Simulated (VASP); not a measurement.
# WS2F in VASP: further runs

The runs below take WS2F through single point, with PBE+D3(BJ).

Everything below comes from runs of VASP 6.6.1. Logs are shortened: lines on timing, memory, paths and dates and some standing lists are left out, and cuts for length are marked.

### 1 The cell of the first run

The cell holds a slab with vacuum, 4 atoms: a = 3.169 Å, b = 3.169 Å, c = 20.186 Å, α = 90.00°, β = 90.00°, γ = 120.00°.

### 2 Single point, PBE+D3(BJ), collinear spin

Input file INCAR:

```
  ALGO = Normal
  DIPOL = 0.5 0.5 0.312
  EDIFF = 1E-6
  ENCUT = 520
  GGA = PE
  GGA_COMPAT = F
  IDIPOL = 3
  ISIF = 2
  ISMEAR = 0
  ISPIN = 2
  IVDW = 12
  LASPH = T
  LCHARG = F
  LDIPOL = T
  LMAXMIX = 4
  LORBIT = 11
  LREAL = F
  LWAVE = F
  MAGMOM = 0 0 0 1
  NBANDS = 28
  NELM = 200
  NELMDL = -8
  PREC = Accurate
  SIGMA = 0.1
```

Input file KPOINTS:

```
k-points
0
Gamma
  9 9 1
```

Input file POSCAR:

```
WS2F
1.0
    3.1686762138      0.0000000000      0.0000000000
   -1.5843381069      2.7441540975      0.0000000000
    0.0000000000      0.0000000000     20.1857338890
W S F
1 2 1
Direct
    0.0000000000      0.0000000000      0.2770702802
    0.3333333333      0.6666666667      0.3559808094
    0.6666666667      0.3333333333      0.1981597509
    1.1111111111     -0.1111111111      0.4179057316
```

Potentials or basis: VASP PAW PBE potentials, release 64 (W_sv, S, F).

The run is started by

```sh
$ cat potpaw_PBE.64/W_sv/POTCAR potpaw_PBE.64/S/POTCAR potpaw_PBE.64/F/POTCAR > POTCAR
$ mpirun -np 1 vasp_std > vasp.out
```

OUTCAR:

```text
EDIFF = 1E-6
   ENCUT = 520
   GGA = PE
   ISIF = 2
   ISMEAR = 0
   ISPIN = 2
   IVDW = 12
   LASPH = T
   LORBIT = 11
   LREAL = F
   NELM = 200
   NELMDL = -8
   PREC = Accurate
 IVDW          = 12

 ion  position               nearest neighbor table
   1  0.000  0.000  0.277-   2 2.43   2 2.43   2 2.43   3 2.43   3 2.43   3 2.43
   2  0.333  0.667  0.356-   4 1.75   1 2.43   1 2.43   1 2.43
   3  0.667  0.333  0.198-   1 2.43   1 2.43   1 2.43
   4  0.111  0.889  0.418-   2 1.75

  LATTYP: Found a hexagonal cell.
 ALAT       =     3.1686762138
 C/A-ratio  =     6.3703996644

  Lattice vectors:

 A1 = (   3.1686762138,   0.0000000000,   0.0000000000)
 A2 = (  -1.5843381069,   2.7441540975,   0.0000000000)
 A3 = (   0.0000000000,   0.0000000000,  20.1857338890)

Analysis of symmetry for initial positions (statically):
=====================================================================
 Subroutine PRICEL returns:
 Original cell was already a primitive cell.

 Routine SETGRP: Setting up the symmetry group for a
 hexagonal supercell.

 Subroutine GETGRP returns: Found  2 space group operations
 (whereof  2 operations were pure point group operations)
 out of a pool of 24 trial point group operations.

The static configuration has the point symmetry C_1h.

Analysis of symmetry for dynamics (positions and initial velocities):
=====================================================================
 Subroutine PRICEL returns:
 Original cell was already a primitive cell.

 Routine SETGRP: Setting up the symmetry group for a
 hexagonal supercell.

 Subroutine GETGRP returns: Found  2 space group operations
 (whereof  2 operations were pure point group operations)
 out of a pool of 24 trial point group operations.

The dynamic configuration has the point symmetry C_1h.

Analysis of structural, dynamic, and magnetic symmetry:
=====================================================================
 Subroutine PRICEL returns:
 Original cell was already a primitive cell.

 Routine SETGRP: Setting up the symmetry group for a
 hexagonal supercell.

 Subroutine GETGRP returns: Found  2 space group operations
 (whereof  2 operations were pure point group operations)
 out of a pool of 24 trial point group operations.

The overall configuration has the point symmetry C_1h.

 Subroutine INISYM returns: Found  2 space group operations
[... 131 lines left out ...]
 spin polarized calculation
 Gauss-broadening in eV      SIGMA  =   0.10
  energy-cutoff  :      520.00
  volume of cell :      175.52
 maximum number of plane-waves:      4764
   NGX = 11   NGY = 11   NGZ = 75

 dipolmoment           0.000000      0.000000     -0.122574 electrons x Angstroem

 number of electron      33.0000003 magnetization       0.0000377

 dipolmoment           0.000000      0.000000      0.097236 electrons x Angstroem

 Free energy of the ion-electron system (eV)
  ---------------------------------------------------
  ext. energy  EPLUGINS =         0.00000000
  ---------------------------------------------------
  free energy    TOTEN  =       -24.86344786 eV

  energy without entropy =      -24.85569015  energy(sigma->0) =      -24.85956900

 E-fermi :  -1.4889     XC(G=0):  -4.2517

 val. band max:       -1.5730624776   @ k =   0.4444   0.0000   0.0000
 cond. band min:      -1.4885212028   @ k =   0.4444   0.1111   0.0000
 fundamental gap:      0.0845412747
 Fermi energy:        -1.4888697403

 spin component 1

 k-point     1 :       0.0000    0.0000    0.0000
  band No.  band energies     occupation
      1     -76.2709      1.00000
      2     -40.4995      1.00000
      3     -40.3898      1.00000
      4     -40.3516      1.00000
      5     -25.7865      1.00000
      6     -16.8786      1.00000
[... 733 lines left out ...]
     27       8.6389      0.00000
     28       9.2213      0.00000

 [... further k-points ...]

 spin component 2

 k-point     1 :       0.0000    0.0000    0.0000
  band No.  band energies     occupation
      1     -76.2709      1.00000
      2     -40.4995      1.00000
      3     -40.3898      1.00000
      4     -40.3516      1.00000
      5     -25.7865      1.00000
      6     -16.8786      1.00000
[... 733 lines left out ...]
     27       8.6426      0.00000
     28       9.2244      0.00000

 [... further k-points ...]

------------------------ aborting loop because EDIFF is reached ----------------------------------------

 vacuum level on the upper side and lower side of the slab       (xc-potential included)         0.984        -0.985

 Edisp (eV)   -1.04378

 E8    (eV) :    -0.4547

  FORCE on cell =-STRESS in cart. coord.  units (eV):
  Direction    XX          YY          ZZ          XY          YZ          ZX
  --------------------------------------------------------------------------------------
  -------------------------------------------------------------------------------------
  Total       1.15845     2.13282     3.14050     0.84382    -0.65167     1.12872
  in kB      10.57447    19.46852    28.66678     7.70247    -5.94848    10.30308
  external pressure =       19.57 kB  Pullay stress =        0.00 kB

 VOLUME and BASIS-vectors are now :
 -----------------------------------------------------------------------------
  energy-cutoff  :      520.00
  volume of cell :      175.52
      direct lattice vectors                 reciprocal lattice vectors
     3.168676214  0.000000000  0.000000000     0.315589203  0.182205511  0.000000000
    -1.584338107  2.744154098  0.000000000     0.000000000  0.364411022  0.000000000
     0.000000000  0.000000000 20.185733889     0.000000000  0.000000000  0.049539938

 POSITION                                       TOTAL-FORCE (eV/Angst)
 -----------------------------------------------------------------------------------
      0.00000      0.00000      5.59287        -0.134253      0.077511     -0.877788
     -0.00000      1.82944      7.18573        -0.366953      0.211861     -1.459384
      1.58434      0.91472      4.00000        -0.065108      0.037590      0.247628
     -1.05623      2.43925      8.43573         0.566315     -0.326962      2.089543
 -----------------------------------------------------------------------------------
    total drift:                               -0.000034      0.000019      0.000822

  FREE ENERGIE OF THE ION-ELECTRON SYSTEM (eV)
  ---------------------------------------------------
  free  energy   TOTEN  =       -25.9072308002 eV

  energy  without entropy=      -25.8994730860  energy(sigma->0) =      -25.90335194

 vacuum level on the upper side and lower side of the slab         5.387         3.363

 total charge

# of ion       s       p       d       tot
------------------------------------------
    1        2.327   6.311   3.369  12.007
    2        1.388   2.201   0.000   3.589
    3        1.362   2.340   0.000   3.702
    4        1.763   4.282   0.000   6.045
--------------------------------------------------
tot          6.841  15.134   3.369  25.344

 magnetization (x)

# of ion       s       p       d       tot
------------------------------------------
    1       -0.000   0.000  -0.000  -0.000
    2        0.000  -0.000   0.000  -0.000
    3       -0.000   0.000   0.000  -0.000
    4       -0.000  -0.000   0.000  -0.000
--------------------------------------------------
tot         -0.000  -0.000  -0.000  -0.000
```

Run time: 13 min. Hardware: 1 thread of Intel Xeon 8259CL, shared host; peak memory 0.48 GiB.

Results:

```yaml
Free_energy: -25.9072 eV
Largest_force: 2.189 eV/Å
Net_moment: 0.00 μB per cell
Valence_electrons_inside_the_program's_atomic_spheres: W 12.01; S 3.59, 3.70; F 6.04
Dispersion_energy_per_atom: -0.261 eV
```

Forces in eV/Å, atoms in the order of the input:
```
W   -0.134  0.078 -0.878
S   -0.367  0.212 -1.459
S   -0.065  0.038  0.248
F    0.566 -0.327  2.090
```

Levels at points of the mesh, in eV from the Fermi level:
Spin up:
```csv
k point,band 14,band 15,band 16,band 17,band 18,band 19
"(0.00, 0.00, 0.00)",-2.37,-0.75,-0.66,-0.63,-0.52,0.84
```
Spin down:
| k point | band 12 | band 13 | band 14 | band 15 | band 16 | band 17 | band 18 | band 19 | band 20 | band 21 |
| --- | --- | --- | --- | --- | --- | --- | --- | --- | --- | --- |
| (0.00, 0.00, 0.00) | -3.93 | -3.77 | -2.37 | -0.75 | -0.66 | -0.63 | -0.52 | 0.84 | 3.35 | 4.11 |

Caveat: spin-orbit coupling is left out, which moves the levels of the heavy elements.

### 3 Single point, PBE+D3(BJ), collinear spin

Input file INCAR:

```
SYSTEM = WS2F
PREC     = Accurate       ! precision mode
ENCUT    = 520            ! plane-wave cutoff, eV
EDIFF    = 1E-6           ! SCF threshold, eV
ISMEAR   = 0              ! smearing method
SIGMA    = 0.1            ! smearing width, eV
LREAL    = .False.        ! projectors in reciprocal space
LASPH    = .True.         ! aspherical terms in the spheres
NELM     = 200            ! most SCF steps
ALGO     = Normal         ! electronic algorithm
ISIF     = 2              ! what is computed and relaxed
LWAVE    = .False.        ! write WAVECAR
LCHARG   = .False.        ! write CHGCAR
ISPIN    = 2              ! spin polarisation
MAGMOM   = 0 0 0 1        ! initial moments
LORBIT   = 11             ! projections on sites
LMAXMIX  = 4              ! l up to which the mixer works
LDIPOL   = .True.       
IDIPOL   = 3            
DIPOL    = 0.5 0.5 0.324
GGA      = PE             ! functional
IVDW     = 12             ! dispersion correction
NBANDS   = 28             ! bands
GGA_COMPAT= .False.      
NELMDL   = -8
```

Input file KPOINTS:

```
regular mesh
0
Gamma
  9 9 1
  0 0 0
```

Changes to POSCAR since step 2:

```diff
@@ -11,2 +11,2 @@
     0.6666666667      0.3333333333      0.1981597509
-    1.1111111111     -0.1111111111      0.4179057316
+    1.1111111111     -0.1111111111      0.4634824743
```

Potentials or basis: VASP PAW PBE potentials, release 64 (W_sv, S, F).

The run is started by

```sh
$ cat potpaw_PBE.64/W_sv/POTCAR potpaw_PBE.64/S/POTCAR potpaw_PBE.64/F/POTCAR > POTCAR
$ mpirun -np 1 vasp_std > vasp.out
```

It took 35 min on 1 thread of Intel Xeon 8259CL, shared host; peak memory 0.49 GiB.

The run converged. Its results:

| Property | Result |
| --- | --- |
| Free energy | -25.2633 eV |
| Largest force | 1.154 eV/Å |
| Net moment | 0.08 μB per cell |
| Site moments | W +0.02; S +0.02, -0.00; F +0.04 μB |
| Valence electrons inside the program's atomic spheres | W 11.98; S 3.61, 3.71; F 5.85 |
| Dispersion energy per atom | -0.256 eV |

Forces on the atoms (eV/Å):
```
W    0.114 -0.066  0.042
S   -0.272  0.157  0.978
S   -0.052  0.030  0.109
F    0.210 -0.121 -1.128
```

Levels at points of the mesh, in eV from the Fermi level:
Spin up:
```tsv
k point	band 15	band 16	band 17	band 18	band 19	band 20
(0.00, 0.00, 0.00)	-0.26	-0.19	0.04	0.07	0.23	3.70
```
Spin down:
```
           k point  band 14  band 15  band 16  band 17  band 18  band 19
(0.00, 0.00, 0.00)    -0.55    -0.28    -0.18    -0.15     0.03     0.49
```

Caveat: spin-orbit coupling is left out, which moves the levels of the heavy elements.
